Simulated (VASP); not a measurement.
# Fe (Im-3m) in VASP: a series of runs

Fe is run at these levels: r2SCAN; tasks: single point.

Program: VASP 6.6.1. These are calculated values, not measurements. Logs are shortened: lines on timing, memory, paths and dates and some standing lists are left out, and cuts for length are marked.

## (1) The cell of the first run

It takes space group Im-3m (No. 229, cubic). The conventional cell has a = 2.769 Å, b = 2.769 Å, c = 2.769 Å, α = 90.00°, β = 90.00°, γ = 90.00°. Within 3.2 Å of Fe (site symmetry m-3m) lie 14 Fe at 2.40 to 2.77 Å.

## (2) Single point, r2SCAN

File POSCAR:

```
Fe
1.0
   -1.3843273156      1.3843273156      1.3843273156
    1.3843273156     -1.3843273156      1.3843273156
    1.3843273156      1.3843273156     -1.3843273156
Fe
1
Direct
    0.0000000000      0.0000000000      0.0000000000
```

File INCAR.step1:

```
SYSTEM = Fe
PREC = Accurate
ENCUT = 520
ISMEAR = -1
SIGMA = 0.1
LREAL = .False.
LASPH = .True.
NELM = 80
NBANDS = 10
GGA = PE
ALGO = Normal
EDIFF = 1E-4
LWAVE = .True.
LCHARG = .False.
```

File INCAR.step2:

```
SYSTEM = Fe
PREC = Accurate
ENCUT = 520
EDIFF = 1E-6
ISMEAR = -1
SIGMA = 0.1
LREAL = .False.
LASPH = .True.
NELM = 80
ALGO = Normal
ISIF = 2
LWAVE = .False.
LCHARG = .False.
METAGGA = R2SCAN
LMIXTAU = .True.
NBANDS = 10
ISTART = 1
```

File KPOINTS:

```
Automatic mesh
0
Gamma
  17 17 17
  0 0 0
```

Potentials or basis: VASP PAW PBE potentials, release 64 (Fe).

Run with:

```bash
$ cat potpaw_PBE.64/Fe/POTCAR > POTCAR
$ cp INCAR.step1 INCAR
$ mpirun -np 1 vasp_std > vasp.out
$ cp INCAR.step2 INCAR
$ mpirun -np 1 vasp_std > vasp.out
```

OUTCAR:

```text
SYSTEM = Fe
   PREC = Accurate
   ENCUT = 520
   EDIFF = 1E-6
   ISMEAR = -1
   LREAL = .False.
   LASPH = .True.
   NELM = 80
   ISIF = 2
   METAGGA = R2SCAN
   ISTART = 1

 ion  position               nearest neighbor table
   1  0.000  0.000  0.000-

  LATTYP: Found a body centered cubic cell.
 ALAT       =     2.7686546312

  Lattice vectors:

 A1 = (  -1.3843273156,   1.3843273156,   1.3843273156)
 A2 = (   1.3843273156,  -1.3843273156,   1.3843273156)
 A3 = (   1.3843273156,   1.3843273156,  -1.3843273156)

Analysis of symmetry for initial positions (statically):
=====================================================================
 Subroutine PRICEL returns:
 Original cell was already a primitive cell.

 Routine SETGRP: Setting up the symmetry group for a
 body centered cubic supercell.

 Subroutine GETGRP returns: Found 48 space group operations
 (whereof 48 operations were pure point group operations)
 out of a pool of 48 trial point group operations.

The static configuration has the point symmetry O_h .

Analysis of symmetry for dynamics (positions and initial velocities):
=====================================================================
 Subroutine PRICEL returns:
 Original cell was already a primitive cell.

 Routine SETGRP: Setting up the symmetry group for a
 body centered cubic supercell.

 Subroutine GETGRP returns: Found 48 space group operations
 (whereof 48 operations were pure point group operations)
 out of a pool of 48 trial point group operations.

The dynamic configuration has the point symmetry O_h .

 Subroutine INISYM returns: Found 48 space group operations
 (whereof 48 operations are pure point group operations),
 and found     1 'primitive' translations

----------------------------------------------------------------------------------------

                                     Primitive cell

  volume of cell :      10.6115

  direct lattice vectors                    reciprocal lattice vectors
    -1.384327316  1.384327316  1.384327316     0.000000000  0.361186256  0.361186256
     1.384327316 -1.384327316  1.384327316     0.361186256  0.000000000  0.361186256
     1.384327316  1.384327316 -1.384327316     0.361186256  0.361186256  0.000000000

  length of vectors
     2.397725245  2.397725245  2.397725245     0.510794502  0.510794502  0.510794502

  position of ions in fractional coordinates (direct lattice)
     0.000000000  0.000000000  0.000000000

  ion indices of the primitive-cell ions
   primitive index   ion index
                 1           1

----------------------------------------------------------------------------------------

 KPOINTS: Automatic mesh

Automatic generation of k-mesh.
 Grid dimensions read from file:
 generate k-points for:   17   17   17

 Generating k-lattice:

  Cartesian coordinates                     Fractional coordinates (reciprocal lattice)
     0.000000000  0.021246250  0.021246250     0.058823529  0.000000000  0.000000000
     0.021246250  0.000000000  0.021246250     0.000000000  0.058823529  0.000000000
     0.021246250  0.021246250  0.000000000     0.000000000  0.000000000  0.058823529

  Length of vectors
     0.030046735  0.030046735  0.030046735

  Shift w.r.t. Gamma in fractional coordinates (k-lattice)
     0.000000000  0.000000000  0.000000000

 Subroutine IBZKPT returns following result:
 ===========================================

 Found    165 irreducible k-points:

 Following reciprocal coordinates:
            Coordinates               Weight
  0.000000  0.000000  0.000000      1.000000
  0.058824  0.000000  0.000000     12.000000
  0.117647  0.000000  0.000000     12.000000
  0.176471  0.000000  0.000000     12.000000
  0.235294  0.000000  0.000000     12.000000
  0.294118  0.000000  0.000000     12.000000
[... 16 lines left out ...]
  0.411765  0.117647 -0.000000     48.000000
  0.176471  0.176471  0.000000     24.000000
 [... further k-points ...]
   k-points           NKPTS =    165   k-points in BZ     NKDIM =    165   number of bands    NBANDS=     10
   number of dos      NEDOS =    301   number of ions     NIONS =      1
   total plane-waves  NPLWV =   5832
   dimension x,y,z NGX =    18 NGY =   18 NGZ =   18
   dimension x,y,z NGXF=    36 NGYF=   36 NGZF=   36
   ions per type =               1
   NGX,Y,Z   is equivalent  to a cutoff of  12.48, 12.48, 12.48 a.u.
   NGXF,Y,Z  is equivalent  to a cutoff of  24.96, 24.96, 24.96 a.u.
 SYSTEM =  Fe
   PREC   = accura    normal or accurate (medium, high low for compatibility)
   ISTART =      1    job   : 0-new  1-cont  2-samecut
   ICHARG =      0    charge: 1-file 2-atom 10-const
   ISPIN  =      1    spin polarized calculation?
   LNONCOLLINEAR =      F non collinear calculations
   LSORBIT =      F    spin-orbit coupling
   LASPH  =      T    aspherical Exc in radial PAW
   ENCUT  =  520.0 eV  38.22 Ry    6.18 a.u.   4.46  4.46  4.46*2*pi/ulx,y,z
   NELM   =     80;   NELMIN=  2; NELMDL=  0     # of ELM steps
   EDIFF  = 0.1E-05   stopping-criterion for ELM
   LREAL  =      F    real-space projection
   EDIFFG = 0.1E-04   stopping-criterion for IOM
   NSW    =      0    number of steps for IOM
   IBRION =     -1    ionic relax: 0-MD 1-quasi-New 2-CG
   NFREE  =      0    steps in history (QN), initial steepest desc. (CG)
   ISIF   =      2    stress and relaxation
   ISYM   =      2    0-nonsym 1-usesym 2-fastsym
   POTIM  = 0.5000    time-step for ionic-motion
   TEBEG  =    0.0;   TEEND  =   0.0 temperature during run
   PSTRESS=    0.0 pullay stress
   NELECT =       8.0000    total number of electrons
   NUPDOWN=      -1.0000    fix difference up-down
   EMIN   =  10.00;   EMAX   =-10.00  energy-range for DOS
   EFERMI =   0.00;   METHOD = LEGACY
   ISMEAR =    -1;   SIGMA  =   0.10  broadening in eV -4-tet -1-fermi 0-gaus
   EFERMI_NEDOS =   21; number of points for ismear=-14 and -15
   IALGO  =     38    algorithm
   IMIX   =      4    mixing-type and parameters
     AMIX     =   0.40;   BMIX     =  1.00
     AMIX_MAG =   1.60;   BMIX_MAG =  1.00
  volume/ion in A,a.u.               =      10.61        71.61
  Fermi-wavevector in a.u.,A,eV,Ry     =   1.489976  2.815647 30.205335  2.220030
  Thomas-Fermi vector in A             =   2.602817
   LORBIT       =      0    0 simple, 1 ext, 2 COOP (PROOUT), +10 PAW based schemes
   METAGGA = R2SCAN    functional components
   LHFCALC =     F    Hartree Fock is set to
   AEXX    =    0.0000 exact exchange contribution
   IVDW    =     0    specifies the selected vdW correction
   LEPSILON=     F    determine dielectric tensor
   LRPA    =     F    only Hartree local field effects (RPA)
 non-spin polarized calculation
  energy-cutoff  :      520.00
  volume of cell :       10.61
 maximum number of plane-waves:       321
 NGX is ok and might be reduce to    18
   NGX =  9   NGY =  9   NGZ =  9

 number of electron       7.9999998 magnetization

 Free energy of the ion-electron system (eV)
  ---------------------------------------------------
  ext. energy  EPLUGINS =         0.00000000
  ---------------------------------------------------
  free energy    TOTEN  =       -13.33192307 eV

  energy without entropy =      -13.23328183  energy(sigma->0) =      -13.28260245

 E-fermi :   6.4908     XC(G=0): -14.7522

 val. band max:        6.4891948745   @ k =   0.3529   0.1176   0.0588
 cond. band min:       6.5015436310   @ k =   0.0000   0.0000   0.0000
 fundamental gap:      0.0123487565
 Fermi energy:         6.4907873969

 k-point     1 :       0.0000    0.0000    0.0000
  band No.  band energies     occupation
      1      -2.8450      2.00000
      2       4.5919      2.00000
      3       4.5919      2.00000
      4       4.5919      2.00000
      5       6.5015      0.94627
      6       6.5015      0.94626
      7      33.2261      0.00000
      8      33.2261      0.00000
      9      33.2261      0.00000
     10      39.0070      0.00000

 k-point     2 :       0.0588    0.0000    0.0000
  band No.  band energies     occupation
      1      -2.6865      2.00000
      2       4.5433      2.00000
      3       4.5861      2.00000
      4       4.6823      2.00000
      5       6.4502      1.20008
      6       6.5054      0.92692
      7      32.2533      0.00000
      8      33.0178      0.00000
      9      33.1394      0.00000
     10      38.6045      0.00000

 k-point     3 :       0.1176    0.0000    0.0000
  band No.  band energies     occupation
      1      -2.2221      2.00000
      2       4.4056      2.00000
      3       4.5556      2.00000
      4       4.9461      2.00000
      5       6.3293      1.66822
      6       6.5182      0.86355
      7      30.0767      0.00000
      8      32.2926      0.00000
      9      32.9235      0.00000
     10      37.9795      0.00000

 k-point     4 :       0.1765    0.0000    0.0000
  band No.  band energies     occupation
      1      -1.4887      2.00000
      2       4.2012      2.00000
      3       4.4783      2.00000
      4       5.3606      1.99998
      5       6.2198      1.87521
      6       6.5426      0.74651
      7      27.4144      0.00000
      8      31.0991      0.00000
      9      32.6622      0.00000
     10      35.8780      0.00000
[... 222 lines left out ...]
 k-point    22 :       0.3529    0.1176    0.0000
  band No.  band energies     occupation
      1       1.6740      2.00000
      2       3.3912      2.00000
      3       4.8881      2.00000
      4       6.3453      1.62161
      5       6.9003      0.03277
      6       8.5405      0.00000
      7      17.0260      0.00000
      8      24.2526      0.00000
      9      28.4647      0.00000
     10      33.6316      0.00000

 k-point    23 :       0.4118    0.1176   -0.0000
  band No.  band energies     occupation
      1       1.7250      2.00000
      2       3.3199      2.00000
      3       5.2825      1.99999
      4       6.3931      1.45315
      5       7.0172      0.01029
      6       9.2410      0.00000
      7      15.4917      0.00000
      8      23.9239      0.00000
      9      28.0230      0.00000
     10      33.5864      0.00000

 k-point    24 :       0.1765    0.1765    0.0000
  band No.  band energies     occupation
      1       0.7104      2.00000
      2       3.8063      2.00000
      3       3.9175      2.00000
      4       6.0614      1.97306
      5       6.6904      0.23932
      6       7.0488      0.00752
      7      23.2136      0.00000
      8      24.4822      0.00000
      9      30.5681      0.00000
     10      34.2194      0.00000

 [... further k-points ...]
[... 5 lines left out ...]
  --------------------------------------------------------------------------------------
  -------------------------------------------------------------------------------------
  Total       -0.7028841     -0.7028841     -0.7028841      0.0000000     -0.0000000      0.0000000
  in kB     -106.1250572   -106.1250572   -106.1250572      0.0000000     -0.0000000      0.0000000
  external PRESSURE =    -106.1250572 kB  Pullay stress =       0.0000000 kB

 VOLUME and BASIS-vectors are now :
 -----------------------------------------------------------------------------
  energy-cutoff  :      520.00
  volume of cell :       10.61
      direct lattice vectors                 reciprocal lattice vectors
    -1.384327316  1.384327316  1.384327316     0.000000000  0.361186256  0.361186256
     1.384327316 -1.384327316  1.384327316     0.361186256  0.000000000  0.361186256
     1.384327316  1.384327316 -1.384327316     0.361186256  0.361186256  0.000000000

 POSITION                                       TOTAL-FORCE (eV/Angst)
 -----------------------------------------------------------------------------------
      0.00000      0.00000      0.00000         0.000000      0.000000      0.000000
 -----------------------------------------------------------------------------------
    total drift:                                0.000000     -0.000000      0.000000

  FREE ENERGIE OF THE ION-ELECTRON SYSTEM (eV)
  ---------------------------------------------------
  free  energy   TOTEN  =       -13.3319230681 eV

  energy  without entropy=      -13.2332818277  energy(sigma->0) =      -13.28260245
```

Wall time 1.9 min (1 thread of AMD EPYC 7R13, shared host); peak memory 0.11 GiB.

Results:

* Free energy: -13.3319 eV
* Pressure: -10.6 GPa
* Band gap on the k mesh: zero (band 4 reaches 7.37 eV, above the bottom of band 5 at 5.35 eV)

Levels at points of the mesh, in eV from the Fermi level:
| k point | band 1 | band 2 | band 3 | band 4 | band 5 | band 6 | band 7 | band 8 | band 9 |
| --- | --- | --- | --- | --- | --- | --- | --- | --- | --- |
| (0.00, 0.00, 0.00) | -9.34 | -1.90 | -1.90 | -1.90 | 0.01 | 0.01 | 26.74 | 26.74 | 26.74 |

Caveat: the PAW data sets were made with another functional, which shifts forces and pressure a little; the run has no spin polarisation. Spin polarisation is off, so any magnetic state and its effect on volume and gap are missing.

## (3) Single point, r2SCAN

POSCAR is that of step 2.

File INCAR.step1:

```
PREC = Accurate ; ENCUT = 520
ISMEAR = -1 ; SIGMA = 0.1
LREAL = False ; LASPH = True
NELM = 60 ; NBANDS = 10
GGA = PE ; ALGO = Normal
EDIFF = 1E-4 ; LWAVE = True
LCHARG = False
```

File INCAR.step2:

```
PREC = Accurate ; ENCUT = 520
EDIFF = 1E-7 ; ISMEAR = -1
SIGMA = 0.1 ; LREAL = False
LASPH = True ; NELM = 60
ALGO = Normal ; ISIF = 2
LWAVE = False ; LCHARG = False
METAGGA = R2SCAN ; LMIXTAU = True
NBANDS = 10 ; ISTART = 1
```

File KPOINTS:

```
Automatic mesh
0
Gamma
  17 17 17
```

Potentials or basis: VASP PAW PBE potentials, release 64 (Fe).

Run with:

```bash
$ cat potpaw_PBE.64/Fe/POTCAR > POTCAR
$ cp INCAR.step1 INCAR
$ mpirun -np 1 vasp_std > vasp.out
$ cp INCAR.step2 INCAR
$ mpirun -np 1 vasp_std > vasp.out
```

Wall time 2.5 min (1 thread of AMD EPYC 7R13, shared host); peak memory 0.11 GiB.

The run converged. Its results:

| Item | Value |
| --- | --- |
| Free energy | -13.3319 eV |
| Pressure | -10.6 GPa |
| Band gap on the k mesh | zero (band 4 reaches 7.37 eV, above the bottom of band 5 at 5.35 eV) |

Levels at points of the mesh, in eV from the Fermi level:
```
           k point  band 2  band 3  band 4  band 5  band 6  band 7
(0.00, 0.00, 0.00)   -1.90   -1.90   -1.90    0.01    0.01   26.74
```

Caveat: the PAW data sets were made with another functional, which shifts forces and pressure a little; the run has no spin polarisation.

## (4) Single point, r2SCAN

This run uses another cell than the first one, of 10.93 Å³/atom, 1.030 times its volume.

File POSCAR:

```
Fe
1.0
   -1.3979000176      1.3979000176      1.3979000176
    1.3979000176     -1.3979000176      1.3979000176
    1.3979000176      1.3979000176     -1.3979000176
Fe
1
Direct
    0.0000000000      0.0000000000      0.0000000000
```

File INCAR.step1:

```
ALGO     = Normal         # electronic algorithm
EDIFF    = 1E-4           # SCF threshold, eV
ENCUT    = 520            # plane-wave cutoff, eV
GGA      = PE             # functional
ISMEAR   = -1             # smearing method
LASPH    = True           # aspherical terms in the spheres
LCHARG   = False          # write CHGCAR
LREAL    = False          # projectors in reciprocal space
LWAVE    = True           # write WAVECAR
NBANDS   = 10             # bands
NELM     = 80             # most SCF steps
PREC     = Accurate       # precision mode
SIGMA    = 0.1            # smearing width, eV
```

File INCAR.step2:

```
ALGO     = Normal         # electronic algorithm
EDIFF    = 1E-7           # SCF threshold, eV
ENCUT    = 520            # plane-wave cutoff, eV
ISIF     = 2              # what is computed and relaxed
ISMEAR   = -1             # smearing method
ISTART   = 1            
LASPH    = True           # aspherical terms in the spheres
LCHARG   = False          # write CHGCAR
LMIXTAU  = True         
LREAL    = False          # projectors in reciprocal space
LWAVE    = False          # write WAVECAR
METAGGA  = R2SCAN         # meta-GGA
NBANDS   = 10             # bands
NELM     = 80             # most SCF steps
PREC     = Accurate       # precision mode
SIGMA    = 0.1            # smearing width, eV
```

File KPOINTS:

```
k-points
0
Gamma
  17 17 17
```

Run with:

```bash
$ cat potpaw_PBE.64/Fe/POTCAR > POTCAR
$ cp INCAR.step1 INCAR
$ mpirun -np 1 vasp_std > vasp.out
$ cp INCAR.step2 INCAR
$ mpirun -np 1 vasp_std > vasp.out
```

Wall time 2.1 min (1 thread of AMD EPYC 7R13, shared host); peak memory 0.1 GiB.

It converged, with:

```
Free energy            : -13.3044 eV
Pressure               : -17.2 GPa
Band gap on the k mesh : zero (band 4 reaches 7.01 eV, above the bottom of band 5 at 5.08 eV)
```

Levels at points of the mesh, in eV from the Fermi level:
| k point | band 1 | band 2 | band 3 | band 4 | band 5 | band 6 | band 7 | band 8 |
| --- | --- | --- | --- | --- | --- | --- | --- | --- |
| (0.00, 0.00, 0.00) | -9.16 | -1.82 | -1.82 | -1.82 | 0.02 | 0.02 | 26.43 | 26.43 |

Caveat: the PAW data sets were made with another functional, which shifts forces and pressure a little; the run has no spin polarisation. Spin polarisation is off, so any magnetic state and its effect on volume and gap are missing.
